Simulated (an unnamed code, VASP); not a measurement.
# WS2 in VASP and in the unnamed code

File INCAR:

```
SYSTEM = WS2
ALGO     = Normal         ! electronic algorithm
DIPOL    = 0.5 0.5 0.351
EDIFF    = 1E-7           ! SCF threshold, eV
ENCUT    = 520            ! plane-wave cutoff, eV
GGA      = CA             ! functional
GGA_COMPAT= .FALSE.      
IDIPOL   = 3            
ISIF     = 2              ! what is computed and relaxed
ISMEAR   = 0              ! smearing method
LASPH    = .TRUE.         ! aspherical terms in the spheres
LCHARG   = .FALSE.        ! write CHGCAR
LDIPOL   = .TRUE.       
LMAXMIX  = 4              ! l up to which the mixer works
LORBIT   = 11             ! projections on sites
LORBMOM  = .TRUE.       
LREAL    = .FALSE.        ! projectors in reciprocal space
LSORBIT  = .TRUE.         ! spin-orbit coupling
LWAVE    = .FALSE.        ! write WAVECAR
MAGMOM   = 0 0 0 0 0 0 0 0 0 ! initial moments
NBANDS   = 39             ! bands
NELM     = 150            ! most SCF steps
PREC     = Accurate       ! precision mode
SIGMA    = 0.01           ! smearing width, eV
```

File KPOINTS:

```
k-points
0
G
  12 12 1
  0 0 0
```

POSCAR

```
WS2
1.0
    3.1530000000      0.0000000000      0.0000000000
   -1.5765000000      2.7305780981      0.0000000000
    0.0000000000      0.0000000000     30.0839999998
S W
2 1
Direct
    0.6666666667      0.3333333333      0.2993896935
    0.6666666667      0.3333333333      0.4033758962
    0.3333333333      0.6666666667      0.3513827948
```

Input for the unnamed code:

```yaml
crystal:
  lattice:
    - [3.153, 0.0, 0.0]
    - [-1.5765, 2.7305780981, 0.0]
    - [0.0, 0.0, 30.0839999998]
  atoms:
    - { symbol: S, position: [0.6666666667, 0.3333333333, 0.2993896935] }
    - { symbol: W, position: [0.3333333333, 0.6666666667, 0.3513827948] }
    - { symbol: S, position: [0.6666666667, 0.3333333333, 0.4033758962] }
  periodic: [true, true, false]
scf:
  occupations: { method: gaussian, width: 0.01 }
  n_extra_bands: 8
output:
  eigenvalues: true
  eigenstates:
    kpoints:
      - [0.0, 0.0, 0.0]
      - [0.016667, 0.016667, 0.0]
      - [0.033333, 0.033333, 0.0]
      - [0.05, 0.05, 0.0]
      - [0.066667, 0.066667, 0.0]
      - [0.1, 0.1, 0.0]
      - [0.133333, 0.133333, 0.0]
      - [0.166667, 0.166667, 0.0]
      - [0.2, 0.2, 0.0]
      - [0.233333, 0.233333, 0.0]
      - [0.25, 0.25, 0.0]
      - [0.266667, 0.266667, 0.0]
      - [0.283333, 0.283333, 0.0]
      - [0.3, 0.3, 0.0]
      - [0.316667, 0.316667, 0.0]
      - [0.333333, 0.333333, 0.0]
      - [0.35, 0.35, 0.0]
      - [0.366667, 0.366667, 0.0]
      - [0.383333, 0.383333, 0.0]
      - [0.4, 0.4, 0.0]
      - [0.025, 0.0, 0.0]
      - [0.05, 0.0, 0.0]
      - [0.075, 0.0, 0.0]
      - [0.1, 0.0, 0.0]
      - [0.5, 0.0, 0.0]
    top_band: c8
    e_range: [-2.5, 3]
kpoints:
  mp_grid: { grid: [12, 12, 1] }
hamiltonian:
  xc: lda
  pseudopotentials: { kind: paw_fr }
magnetization:
  noncollinear: true
  spin_orbit: true
```

Alike in both runs: task single point; functional LDA; k mesh 12 × 12 × 1; occupations gaussian, width 0.01 eV; non-collinear spin, spin-orbit coupling.

```csv
,VASP,unnamed code
version,VASP 6.6.1,unnamed code
potentials or method,"VASP PAW LDA potentials, release 64 (S, W_sv)","plane waves, PAW"
plane-wave cutoff (eV),520,420
valence electrons in the cell,26,26
```

```csv
,VASP,unnamed code,unnamed code less VASP
net moment per atom (μB),0.00,0.00,0.000
```

LDA's correlation is that of Perdew and Zunger in VASP and of Perdew and Wang (1992) in the unnamed code.

Cost of the runs:

|  | VASP | unnamed code |
| --- | --- | --- |
| wall time | not given | 16 s |
| run on | 1 core | 8 threads |
| processor | Intel Xeon Platinum 8488C (Sapphire Rapids) | AMD EPYC 7R13 (Zen 3) |
| launch command | `mpirun -np 1 vasp_ncl > vasp.out` | `dft run input.yaml --threads 8 --pin off --max-ram 24576MiB --backend cpu --events-out ev --progress --plain --runs-dir out` |

Each run was timed once on a shared host, so it is rough. A run may also have computed things that aren't shown. The unnamed code was a development build.
